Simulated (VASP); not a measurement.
A run of VASP 6.6.1 is set up as follows.

Contents of INCAR:

```
  ALGO = Normal
  EDIFF = 1E-7
  EDIFFG = -0.002
  ENCUT = 500
  GGA = CA
  GGA_COMPAT = F
  IBRION = 2
  ISIF = 3
  ISMEAR = 0
  LASPH = T
  LCHARG = F
  LREAL = F
  LWAVE = F
  NELM = 120
  NELMIN = 4
  NSW = 100
  PREC = Accurate
  SIGMA = 0.1
```

KPOINTS

```
k-points
0
Gamma
  18 18 14
```

The input POSCAR:

```
TiB2
1.0
    2.9951377451      0.0000000000      0.0000000000
   -1.4975688725      2.5938653751      0.0000000000
    0.0000000000      0.0000000000      3.1574986382
Ti B
1 2
Direct
    0.0000000000      0.0000000000      0.0000000000
    0.3333333333      0.6666666667      0.5000000000
    0.6666666667      0.3333333333      0.5000000000
```

Potentials or basis: VASP PAW LDA potentials, release 64 (Ti_sv, B).

Launch:

```sh
$ cat potpaw_LDA.64/Ti_sv/POTCAR potpaw_LDA.64/B/POTCAR > POTCAR
$ mpirun -np 1 vasp_std > vasp.out
```

(1) What does it give for the space group after relaxing (to 0.1 Å)?

(2) Estimate the band gap on the k mesh.

Answers

(1) P6/mmm (No. 191).

(2) zero (bands 9 and 10 overlap by 0.64 eV).

Timing: the LDA cell relaxation behind this (3 atoms in its input) took 3.1 min on one MPI rank of Intel Xeon 8481C. The host was shared, so the time is rough.
